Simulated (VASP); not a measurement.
# Al2O3 (R3m) in VASP: a series of runs

Al2O3 is run at these levels: LDA; tasks: single point.

All numbers are computed with VASP 6.6.1; they aren't measurements. Logs are shortened: lines on timing, memory, paths and dates and some standing lists are left out, and cuts for length are marked.

### Step 1. The cell of the first run

It takes space group R3m (No. 160, trigonal). Conventional cell: a = 2.972 Å, b = 2.972 Å, c = 17.651 Å, α = 90.00°, β = 90.00°, γ = 120.00°. Al (site symmetry 3m) has 6 O at 1.96 to 1.98 Å within 2.6 Å. Within 2.3 Å of Al (site symmetry 3m) lie 5 O at 1.72 to 2.00 Å. Within 2.3 Å of O (site symmetry 3m) lie 3 Al at 1.72 Å. Within 2.7 Å of O (site symmetry 3m) lie 4 Al at 1.96 to 1.98 Å and 6 O at 2.58 to 2.63 Å. Within 2.7 Å of O (site symmetry 3m) lie 4 Al at 1.96 to 2.00 Å and 6 O at 2.58 to 2.61 Å.

### Step 2. Single point, LDA

Contents of INCAR:

```
SYSTEM = Al2O3
PREC = Accurate ; ENCUT = 600
EDIFF = 1E-6 ; ISMEAR = -1
SIGMA = 0.05 ; LREAL = .False.
LASPH = .True. ; NELM = 120
ALGO = Normal ; ISIF = 2
LWAVE = .False. ; LCHARG = .False.
GGA = CA ; NBANDS = 20
GGA_COMPAT = .False.
```

Contents of KPOINTS:

```
regular mesh
0
Gamma
  8 8 8
  0 0 0
```

Contents of POSCAR:

```
Al2O3
1.0
    1.4858345700      0.8578468800      5.8838016529
   -1.4858345700      0.8578468800      5.8838016529
    0.0000000000     -1.7156947500      5.8838016529
Al O
2 3
Direct
    0.8070610000      0.8070610000      0.8070610000
    0.3067400000      0.3067400000      0.3067400000
    0.9718270000      0.9718270000      0.9718270000
    0.4178760000      0.4178760000      0.4178760000
    0.1934950000      0.1934950000      0.1934950000
```

Potentials or basis: VASP PAW LDA potentials, release 64 (Al, O).

Run with:

```sh
cat potpaw_LDA.64/Al/POTCAR potpaw_LDA.64/O/POTCAR > POTCAR
mpirun -np 1 vasp_std > vasp.out
```

OUTCAR:

```text
SYSTEM = Al2O3
   PREC = Accurate
   ENCUT = 600
   EDIFF = 1E-6
   ISMEAR = -1
   LREAL = .False.
   LASPH = .True.
   NELM = 120
   ISIF = 2
   GGA = CA

 ion  position               nearest neighbor table
   1  0.807  0.807  0.807-   5 1.96   5 1.96   5 1.96   4 1.98   4 1.98   4 1.98
   2  0.307  0.307  0.307-   3 1.72   3 1.72   3 1.72   4 1.96   5 2.00
   3  0.972  0.972  0.972-   2 1.72   2 1.72   2 1.72
   4  0.418  0.418  0.418-   2 1.96   1 1.98   1 1.98   1 1.98
   5  0.193  0.193  0.193-   1 1.96   1 1.96   1 1.96   2 2.00

  LATTYP: Found a trigonal (rhomboedric) cell.
 ALAT       =     6.1288438983
 COS(alpha) =     0.8824523519

  Lattice vectors:

 A1 = (   1.4858345700,   0.8578468800,   5.8838016529)
 A2 = (  -1.4858345700,   0.8578468800,   5.8838016529)
 A3 = (   0.0000000000,  -1.7156947500,   5.8838016529)

Analysis of symmetry for initial positions (statically):
=====================================================================
 Subroutine PRICEL returns:
 Original cell was already a primitive cell.

 Routine SETGRP: Setting up the symmetry group for a
 trigonal (rhombohedral) supercell.

 Subroutine GETGRP returns: Found  6 space group operations
 (whereof  6 operations were pure point group operations)
 out of a pool of 12 trial point group operations.

The static configuration has the point symmetry C_3v.

Analysis of symmetry for dynamics (positions and initial velocities):
=====================================================================
 Subroutine PRICEL returns:
 Original cell was already a primitive cell.

 Routine SETGRP: Setting up the symmetry group for a
 trigonal (rhombohedral) supercell.

 Subroutine GETGRP returns: Found  6 space group operations
 (whereof  6 operations were pure point group operations)
 out of a pool of 12 trial point group operations.

The dynamic configuration has the point symmetry C_3v.

 Subroutine INISYM returns: Found  6 space group operations
 (whereof  6 operations are pure point group operations),
 and found     1 'primitive' translations

----------------------------------------------------------------------------------------

                                     Primitive cell

[... 92 lines left out ...]
   LSORBIT =      F    spin-orbit coupling
   LASPH  =      T    aspherical Exc in radial PAW
   ENCUT  =  600.0 eV  44.10 Ry    6.64 a.u.  12.24 12.24 12.24*2*pi/ulx,y,z
   NELM   =    120;   NELMIN=  2; NELMDL= -5     # of ELM steps
   EDIFF  = 0.1E-05   stopping-criterion for ELM
   LREAL  =      F    real-space projection
   EDIFFG = 0.1E-04   stopping-criterion for IOM
   NSW    =      0    number of steps for IOM
   IBRION =     -1    ionic relax: 0-MD 1-quasi-New 2-CG
   NFREE  =      0    steps in history (QN), initial steepest desc. (CG)
   ISIF   =      2    stress and relaxation
   ISYM   =      2    0-nonsym 1-usesym 2-fastsym
   POTIM  = 0.5000    time-step for ionic-motion
   TEBEG  =    0.0;   TEEND  =   0.0 temperature during run
   PSTRESS=    0.0 pullay stress
   NELECT =      24.0000    total number of electrons
   NUPDOWN=      -1.0000    fix difference up-down
   EMIN   =  10.00;   EMAX   =-10.00  energy-range for DOS
   EFERMI =   0.00;   METHOD = LEGACY
   ISMEAR =    -1;   SIGMA  =   0.05  broadening in eV -4-tet -1-fermi 0-gaus
   EFERMI_NEDOS =   21; number of points for ismear=-14 and -15
   IALGO  =     38    algorithm
   IMIX   =      4    mixing-type and parameters
     AMIX     =   0.40;   BMIX     =  1.00
     AMIX_MAG =   1.60;   BMIX_MAG =  1.00
  volume/ion in A,a.u.               =       9.00        60.73
  Fermi-wavevector in a.u.,A,eV,Ry     =   1.327645  2.508886 23.982196  1.762642
  Thomas-Fermi vector in A             =   2.456942
   LORBIT       =      0    0 simple, 1 ext, 2 COOP (PROOUT), +10 PAW based schemes
   GGA     = CA    functional components
   LHFCALC =     F    Hartree Fock is set to
   AEXX    =    0.0000 exact exchange contribution
   IVDW    =     0    specifies the selected vdW correction
   LEPSILON=     F    determine dielectric tensor
   LRPA    =     F    only Hartree local field effects (RPA)
 non-spin polarized calculation
  energy-cutoff  :      600.00
  volume of cell :       45.00
 maximum number of plane-waves:      1516
 NGX is ok and might be reduce to    50
   NGX = 25   NGY = 25   NGZ = 25

 number of electron      23.9999998 magnetization

 Free energy of the ion-electron system (eV)
  ---------------------------------------------------
  ext. energy  EPLUGINS =         0.00000000
  ---------------------------------------------------
  free energy    TOTEN  =       -40.93211269 eV

  energy without entropy =      -40.93211269  energy(sigma->0) =      -40.93211269

 E-fermi :   6.9262     XC(G=0): -11.8360

 val. band max:        5.9674581782   @ k =   0.0000   0.0000   0.0000
 cond. band min:      10.2929475512   @ k =   0.0000   0.0000   0.0000
 fundamental gap:      4.3254893730
 Fermi energy:         6.9262422222

 k-point     1 :       0.0000    0.0000    0.0000
  band No.  band energies     occupation
      1     -13.7625      2.00000
      2     -11.9069      2.00000
      3     -10.5958      2.00000
      4       0.9627      2.00000
      5       1.3089      2.00000
      6       1.8780      2.00000
[... 541 lines left out ...]
     19      20.1319      0.00000
     20      20.2440      0.00000

 [... further k-points ...]

------------------------ aborting loop because EDIFF is reached ----------------------------------------

  FORCE on cell =-STRESS in cart. coord.  units (eV):
  Direction    XX          YY          ZZ          XY          YZ          ZX
  --------------------------------------------------------------------------------------
  -------------------------------------------------------------------------------------
  Total        0.5054212      0.5054215     -2.9607088     -0.0000000      0.0000002      0.0000000
  in kB       17.9959330     17.9959423   -105.4184425     -0.0000000      0.0000059      0.0000000
  external PRESSURE =     -23.1421890 kB  Pullay stress =       0.0000000 kB

 VOLUME and BASIS-vectors are now :
 -----------------------------------------------------------------------------
  energy-cutoff  :      600.00
  volume of cell :       45.00
      direct lattice vectors                 reciprocal lattice vectors
     1.485834570  0.857846880  5.883801653     0.336511217  0.194284792  0.056652725
    -1.485834570  0.857846880  5.883801653    -0.336511217  0.194284792  0.056652725
     0.000000000 -1.715694750  5.883801653     0.000000000 -0.388569584  0.056652692

 POSITION                                       TOTAL-FORCE (eV/Angst)
 -----------------------------------------------------------------------------------
      0.00000     -0.00000     14.24576         0.000000      0.000000     -0.120080
      0.00000     -0.00000      5.41439         0.000000     -0.000000      0.086605
      0.00000     -0.00000     17.15411         0.000000     -0.000000      0.001585
      0.00000     -0.00000      7.37610         0.000000      0.000000     -0.065027
      0.00000     -0.00000      3.41546         0.000000     -0.000000      0.096917
 -----------------------------------------------------------------------------------
    total drift:                                0.000000      0.000030     -0.000403

  FREE ENERGIE OF THE ION-ELECTRON SYSTEM (eV)
  ---------------------------------------------------
  free  energy   TOTEN  =       -40.9321126869 eV

  energy  without entropy=      -40.9321126869  energy(sigma->0) =      -40.93211269
```

OSZICAR:

```text
N       E                     dE             d eps       ncg     rms          rms(c)
DAV:   1     0.864345851538E+02    0.86435E+02   -0.13680E+04  2600   0.126E+03
DAV:   2    -0.407015465404E+02   -0.12714E+03   -0.12375E+03  2988   0.253E+02
DAV:   3    -0.457090282801E+02   -0.50075E+01   -0.49913E+01  3480   0.494E+01
DAV:   4    -0.457329683415E+02   -0.23940E-01   -0.23937E-01  3228   0.379E+00
DAV:   5    -0.457331357615E+02   -0.16742E-03   -0.16742E-03  3384   0.314E-01    0.130E+01
DAV:   6    -0.410727585783E+02    0.46604E+01   -0.14154E+01  3008   0.264E+01    0.495E+00
DAV:   7    -0.409930080792E+02    0.79750E-01   -0.41096E-01  3116   0.415E+00    0.238E+00
DAV:   8    -0.409408390436E+02    0.52169E-01   -0.34957E-02  3364   0.181E+00    0.845E-01
DAV:   9    -0.409320435695E+02    0.87955E-02   -0.90196E-03  3320   0.830E-01    0.166E-01
DAV:  10    -0.409321307598E+02   -0.87190E-04   -0.56963E-04  3012   0.184E-01    0.633E-02
DAV:  11    -0.409321131016E+02    0.17658E-04   -0.46525E-05  3448   0.669E-02    0.357E-02
DAV:  12    -0.409321127010E+02    0.40056E-06   -0.20460E-05  3180   0.382E-02    0.735E-03
DAV:  13    -0.409321126869E+02    0.14082E-07   -0.27287E-06  2904   0.142E-02
   1 F= -.40932113E+02 E0= -.40932113E+02  d E =-.235321E-10
```

Wall time 3.2 min (1 thread of Intel Xeon (Emerald Rapids), shared host); peak memory 0.29 GiB.

What came out:

| Property | Result |
| --- | --- |
| Free energy | -40.9321 eV |
| Pressure | -2.3 GPa |
| Largest force | 0.120 eV/Å |
| Band gap on the k mesh | 4.33 eV |

Forces on the atoms (eV/Å):
```
Al   0.000  0.000 -0.120
Al   0.000  0.000  0.087
O    0.000  0.000  0.002
O    0.000  0.000 -0.065
O    0.000  0.000  0.097
```

Caveat: the stress differs along the axes, from -11 to 2 GPa. A k mesh can miss the band edges.

### Step 3. Single point, LDA

Contents of INCAR:

```
SYSTEM = Al2O3
PREC = Accurate
ENCUT = 600
EDIFF = 1E-6
ISMEAR = -1
SIGMA = 0.05
LREAL = .False.
LASPH = .True.
NELM = 120
ALGO = Normal
ISIF = 2
LWAVE = .False.
LCHARG = .False.
GGA = CA
NBANDS = 20
GGA_COMPAT = .False.
```

KPOINTS is that of step 2.

POSCAR, as its differences from that of step 2:

```diff
@@ -2,5 +2,5 @@
 1.0
-    1.4858345700      0.8578468800      5.8838016529
-   -1.4858345700      0.8578468800      5.8838016529
-    0.0000000000     -1.7156947500      5.8838016529
+    1.5083472150      0.8708445600      5.7094764981
+   -1.5083472150      0.8708445600      5.7094764981
+    0.0000000000     -1.7416901250      5.7094764981
 Al O
```

Potentials or basis: VASP PAW LDA potentials, release 64 (Al, O).

Run with:

```sh
cat potpaw_LDA.64/Al/POTCAR potpaw_LDA.64/O/POTCAR > POTCAR
mpirun -np 1 vasp_std > vasp.out
```

Wall time 3.1 min (1 thread of Intel Xeon 8481C, shared host); peak memory 0.27 GiB.

Results (log left out):

```
Free energy            : -40.9670 eV
Pressure               : -3.8 GPa
Largest force          : 0.078 eV/Å
Band gap on the k mesh : 4.16 eV
```

Forces on the atoms (eV/Å):
```
Al   0.000  0.000  0.036
Al   0.000  0.000 -0.043
O    0.000  0.000 -0.007
O    0.000  0.000  0.078
O    0.000  0.000 -0.064
```

Stress tensor (GPa, compression positive):
```
-5.07  0.00  0.00
 0.00 -5.07  0.00
 0.00  0.00 -1.16
```

Levels at points of the mesh, in eV from the valence-band top:
| k point | band 9 | band 10 | band 11 | band 12 | band 13 | band 14 | band 15 | band 16 |
| --- | --- | --- | --- | --- | --- | --- | --- | --- |
| (0.00, 0.00, 0.00) | -2.04 | -1.12 | -1.12 | 0.00 | 4.16 | 7.44 | 7.65 | 12.11 |
| (0.50, 0.00, 0.00) | -3.02 | -2.42 | -1.18 | -0.84 | 6.70 | 7.79 | 9.41 | 11.42 |
| (0.50, 0.50, 0.00) | -2.64 | -2.40 | -1.52 | -1.18 | 6.47 | 7.96 | 8.94 | 11.69 |
| (0.50, 0.50, 0.50) | -1.95 | -1.76 | -1.19 | -1.19 | 5.63 | 6.32 | 7.38 | 12.04 |

Caveat: the cell stands under tension. A k mesh can miss the band edges.

### Step 4. Single point, LDA

Contents of INCAR:

```
PREC     = Accurate       # precision mode
ENCUT    = 600            # plane-wave cutoff, eV
EDIFF    = 1E-6           # SCF threshold, eV
ISMEAR   = -1             # smearing method
SIGMA    = 0.05           # smearing width, eV
LREAL    = False          # projectors in reciprocal space
LASPH    = True           # aspherical terms in the spheres
NELM     = 120            # most SCF steps
ALGO     = Normal         # electronic algorithm
ISIF     = 2              # what is computed and relaxed
LWAVE    = False          # write WAVECAR
LCHARG   = False          # write CHGCAR
NBANDS   = 20             # bands
GGA_COMPAT= False
```

Contents of KPOINTS:

```
Automatic mesh
0
Gamma
  8 8 8
```

POSCAR, as its differences from that of step 3:

```diff
@@ -2,5 +2,5 @@
 1.0
-    1.5083472150      0.8708445600      5.7094764981
-   -1.5083472150      0.8708445600      5.7094764981
-    0.0000000000     -1.7416901250      5.7094764981
+    1.5008430000      0.8665120000      5.7667140000
+   -1.5008430000      0.8665120000      5.7667140000
+    0.0000000000     -1.7330250000      5.7667140000
 Al O
```

Run with:

```sh
cat potpaw_LDA.64/Al/POTCAR potpaw_LDA.64/O/POTCAR > POTCAR
mpirun -np 1 vasp_std > vasp.out
```

It took 95 s on 1 thread of Intel Xeon 8481C, shared host; peak memory 0.27 GiB.

Results (log left out):

```
Free energy            : -40.9705 eV
Pressure               : -3.4 GPa
Largest force          : 0.020 eV/Å
Band gap on the k mesh : 4.22 eV
```

Forces on the atoms (eV/Å):
```
Al   0.000  0.000 -0.020
Al   0.000  0.000  0.002
O    0.000  0.000 -0.002
O    0.000  0.000  0.015
O    0.000  0.000  0.005
```

Stress tensor (GPa, compression positive):
```
-2.92  0.00  0.00
 0.00 -2.92  0.00
 0.00  0.00 -4.29
```

Levels at points of the mesh, in eV from the valence-band top:
| k point | band 8 | band 9 | band 10 | band 11 | band 12 | band 13 | band 14 | band 15 | band 16 | band 17 |
| --- | --- | --- | --- | --- | --- | --- | --- | --- | --- | --- |
| (0.00, 0.00, 0.00) | -1.93 | -1.93 | -1.04 | -1.04 | 0.00 | 4.22 | 7.51 | 7.68 | 12.22 | 12.22 |
| (0.50, 0.00, 0.00) | -3.04 | -2.95 | -2.39 | -1.16 | -0.90 | 6.71 | 7.91 | 9.42 | 11.35 | 12.23 |
| (0.50, 0.50, 0.00) | -2.68 | -2.60 | -2.40 | -1.45 | -1.21 | 6.52 | 7.99 | 8.99 | 11.64 | 12.40 |
| (0.50, 0.50, 0.50) | -1.86 | -1.86 | -1.80 | -1.10 | -1.10 | 5.67 | 6.38 | 7.45 | 12.15 | 12.15 |

Caveat: the cell stands under tension.

[end of part 1 of 2]
